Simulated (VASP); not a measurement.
Set up this calculation in VASP 6.6.1, as the native input.

```yaml
Task: single point
Functional: PBE-based screened hybrid with 100 % exact exchange
Potentials_or_basis: VASP PAW PBE potentials, release 64 (Cd, Se)
Cutoff: 520 eV
k_mesh: 6 × 6 × 2
Occupations: fermi-dirac, width 0.02 eV
Spin: no spin polarisation
Dipole_correction: no
Grid_for_exact_exchange_PRECFOCK: Normal
Share_of_exact_exchange: 1
Further_INCAR_settings: ALGO = Normal; EDIFF = 1e-06; NBANDS = 26
Screening_parameter: 0.5 1/Å
```

Crystal: CdSe.

```xyz
4
Lattice="4.0194 0.0000 0.0000 -2.0097 3.4809 0.0000 0.0000 0.0000 6.6587" Properties=species:S:1:pos:R:3 pbc="T T T"
Cd    0.0000    0.0000    0.0000
Cd    0.0000    0.0000    3.3294
Se    0.0000    2.3206    1.6647
Se    2.0097    1.1603    4.9940
```

One way to write it, as run:

POSCAR

```
CdSe
1.0
    4.0193504367      0.0000000000      0.0000000000
   -2.0096752184      3.4808595849      0.0000000000
    0.0000000000      0.0000000000      6.6587297966
Cd Se
2 2
Direct
    0.0000000000      0.0000000000      0.0000000000
    0.0000000000      0.0000000000      0.5000000000
    0.3333333333      0.6666666667      0.2500000000
    0.6666666667      0.3333333333      0.7500000000
```

INCAR.step1

```
SYSTEM = CdSe
PREC = Accurate ; ENCUT = 520
EDIFF = 1E-5 ; ISMEAR = -1
SIGMA = 0.02 ; LREAL = .FALSE.
LASPH = .TRUE. ; NELM = 80
ALGO = Normal ; ISIF = 2
LWAVE = .TRUE. ; LCHARG = .FALSE.
NBANDS = 26 ; GGA = PE
KPAR = 2
```

INCAR.step2

```
SYSTEM = CdSe
PREC = Accurate ; ENCUT = 520
EDIFF = 1E-6 ; ISMEAR = -1
SIGMA = 0.02 ; LREAL = .FALSE.
LASPH = .TRUE. ; NELM = 80
ALGO = Normal ; ISIF = 2
LWAVE = .FALSE. ; LCHARG = .FALSE.
GGA = PE ; LHFCALC = .TRUE.
AEXX = 1.0 ; HFSCREEN = 0.5
PRECFOCK = Normal ; NBANDS = 26
ISTART = 1 ; ALDAC = 1.0
AGGAC = 1.0 ; KPAR = 2
```

KPOINTS

```
regular mesh
0
G
  6 6 2
  0 0 0
```

Potentials or basis: VASP PAW PBE potentials, release 64 (Cd, Se).

Run with:

```sh
$ cat potpaw_PBE.64/Cd/POTCAR potpaw_PBE.64/Se/POTCAR > POTCAR
$ cp INCAR.step1 INCAR
$ mpirun -np 2 vasp_std > vasp.out
$ cp INCAR.step2 INCAR
$ mpirun -np 2 vasp_std > vasp.out
```

It gave:

```yaml
Pressure: -1.7 GPa
Band_gap_on_the_k_mesh: 2.20 eV (least direct gap 2.27 eV)
```

Caveat: the k points lie up to 0.47 Å⁻¹ apart; the PAW data sets were made with another functional, which shifts forces and pressure a little.

Run time: 73 min on 2 MPI ranks on Intel(R) Xeon(R) Platinum 8259CL CPU @ 2.50GHz (Skylake/Cascade Lake), on a shared host, peak memory 0.35 GiB a rank.
